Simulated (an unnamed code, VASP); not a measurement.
## MgO in VASP and in the unnamed code

POSCAR

```
MgO
1.0
    2.0811458410      2.0811458410      0.0000000000
   -2.0811458410      2.0811458410      0.0000000000
    0.0000000000      2.0811458410      2.1154212119
Mg O
1 1
Direct
    0.0000000000      0.0000000000      0.0000000000
    0.5000000000      0.5000000000      0.0000000000
```

The input INCAR.step1:

```
PREC     = Accurate       # precision mode
ENCUT    = 920            # plane-wave cutoff, eV
ISMEAR   = 0              # smearing method
SIGMA    = 0.01           # smearing width, eV
LREAL    = False          # projectors in reciprocal space
LASPH    = True           # aspherical terms in the spheres
NELM     = 120            # most SCF steps
NBANDS   = 15             # bands
GGA      = PE             # functional
ALGO     = Normal         # electronic algorithm
EDIFF    = 1E-5           # SCF threshold, eV
LWAVE    = True           # write WAVECAR
LCHARG   = False          # write CHGCAR
GGA_COMPAT= False
```

The input INCAR.step2:

```
PREC     = Accurate       # precision mode
ENCUT    = 920            # plane-wave cutoff, eV
EDIFF    = 1E-6           # SCF threshold, eV
ISMEAR   = 0              # smearing method
SIGMA    = 0.01           # smearing width, eV
LREAL    = False          # projectors in reciprocal space
LASPH    = True           # aspherical terms in the spheres
NELM     = 120            # most SCF steps
ALGO     = Normal         # electronic algorithm
ISIF     = 2              # what is computed and relaxed
LWAVE    = False          # write WAVECAR
LCHARG   = True           # write CHGCAR
METAGGA  = R2SCAN         # meta-GGA
LMIXTAU  = True         
LELF     = True           # ELF
LVHAR    = True         
NBANDS   = 15             # bands
ISTART   = 1            
GGA_COMPAT= False
```

File KPOINTS:

```
regular mesh
0
Gamma
  10 10 10
```

Input for the unnamed code:

```yaml
crystal:
  lattice:
    - [2.08114584105, 2.08114584105, 0.0]
    - [-2.08114584105, 2.08114584105, 0.0]
    - [0.0, 2.08114584105, 2.1154212119]
  atoms:
    - { symbol: Mg, position: [0.0, 0.0, 0.0] }
    - { symbol: O, position: [0.5, 0.5, 0.0] }
kpoints:
  mp_grid: { grid: [10, 10, 10] }
scf:
  occupations: { method: fixed }
  convergence: { dr2_threshold: 1.0e-10 }
hamiltonian:
  xc: r2scan
  pseudopotentials: { kind: paw }
output:
  forces: true
  stress: true
  eigenstates:
    kpoints:
      - [0.0, 0.0, 0.0]
      - [-0.5, -0.5, -0.5]
      - [-0.5, 0.5, 0.0]
      - [0.0, 0.0, -0.5]
      - [0.0, -0.5, -0.5]
      - [0.0, 0.5, 0.0]
      - [-0.5, 0.0, 0.0]
      - [-0.5, 0.0, -0.5]
  eigenvalues: true
```

Change from the starting cell: film at in-plane strain -0.01.

Alike in both runs: task single point; functional r2SCAN; k mesh 10 × 10 × 10; no spin polarisation.

|  | VASP | unnamed code |
| --- | --- | --- |
| version | VASP 6.6.1 | unnamed code |
| potentials or method | VASP PAW PBE potentials, release 64 (Mg_sv, O) | PAW with the unnamed code's default frozen-core files, scalar-relativistic |
| plane-wave cutoff (eV) | 920 | 500 |
| occupations | gaussian, width 0.01 eV | fixed |
| valence electrons in the cell | 16 | 16 |

The unnamed code gave:

| Property | Result |
| --- | --- |
| gap on the k mesh at the Fermi level (eV) | 5.80 |
| pressure (GPa) | 2.5 |
| traceless stress, the component that is largest in VASP (GPa) | -2.48 |

Task: What did VASP give for the same quantities?

Result: gap on the k mesh at the Fermi level (eV): 5.82; pressure (GPa): 3.0; traceless stress, the component that is largest in VASP (GPa): -2.59.

VASP's potentials were made for PBE, not for r2SCAN.

Run times:

- unnamed code: 4.4 s of wall time on 1 thread of an Arm Neoverse V2, started by `dft run input.yaml --threads 1 --pin off --max-ram 3072MiB --backend cpu --events-out ev --progress --plain --runs-dir out`.

Each run was timed once on a shared host, so it is rough. A time includes anything else that the run computed. The unnamed code was a development build. These times show the scale of the cost.
